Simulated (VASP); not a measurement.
**Cu12HF: single point with PBE+D3(BJ)**

System: Cu12HF, a slab with vacuum.

```
Cu F H
1.0
     5.10531    0.00000    0.00000
     2.55266    4.42133    0.00000
     0.00000    0.00000   17.16847
Cu F H
12 1 1
Direct
  0.16667 0.16667 0.05825
  0.66667 0.16667 0.05825
  0.16667 0.66667 0.05825
  0.66667 0.66667 0.05825
  0.83354 0.33385 0.17709
  0.33264 0.33351 0.17729
  0.83324 0.83312 0.17738
  0.33320 0.83381 0.17719
  0.99928 0.00087 0.29583
  0.49977 0.00043 0.29649
  0.00002 0.50064 0.29676
  0.49967 0.50009 0.29554
  0.93156 0.44660 0.45738
  0.83180 0.36738 0.42743
```

```json
{
  "Program": "VASP 6.6.1",
  "Task": "single point",
  "Functional": "PBE",
  "Dispersion": "D3(BJ)",
  "Potentials or basis": "VASP PAW PBE potentials, release 64 (Cu_sv_GW, F, H)",
  "Cutoff": "610 eV",
  "k mesh": "4 × 4 × 1",
  "Occupations": "fermi-dirac, width 0.15 eV",
  "Spin": "no spin polarisation"
}
```

The largest force is 0.253 eV/Å, the band gap on the k mesh is zero (bands 118 and 119 overlap by 0.03 eV) and the dispersion energy per atom is -0.342 eV.

Forces on the atoms (eV/Å):
```
Cu  -0.004 -0.002 -0.014
Cu   0.004  0.003  0.025
Cu   0.003  0.003  0.000
Cu  -0.004 -0.001 -0.007
Cu   0.000  0.000  0.001
Cu   0.000  0.000  0.002
Cu  -0.001  0.000  0.001
Cu   0.000  0.000  0.001
Cu  -0.002  0.000 -0.003
Cu  -0.001 -0.001 -0.001
Cu   0.002  0.003 -0.008
Cu   0.003  0.000  0.003
F    0.191  0.094  0.136
H   -0.191 -0.097 -0.135
```

Levels at points of the mesh, in eV from the Fermi level:
| k point | band 116 | band 117 | band 118 | band 119 | band 120 | band 121 |
| --- | --- | --- | --- | --- | --- | --- |
| (0.00, 0.00, 0.00) | -0.08 | -0.01 | -0.01 | 0.02 | 1.11 | 1.14 |
| (0.50, 0.00, 0.00) | -1.47 | -0.01 | -0.01 | 0.32 | 0.41 | 1.13 |
| (0.50, 0.50, 0.00) | -1.47 | -0.02 | -0.01 | 0.28 | 0.46 | 1.14 |
| (0.00, 0.50, 0.00) | -1.47 | -0.01 | -0.01 | 0.33 | 0.40 | 1.13 |

Run time: 56 min on 1 thread of Intel(R) Xeon(R) Platinum 8488C (Sapphire Rapids), on a shared host, peak memory 0.84 GiB.

Caveat: there is no dipole correction, which matters where the two faces differ. With open d or f shells a metallic result of PBE can be an artefact of self-interaction; +U or a hybrid may open a gap.
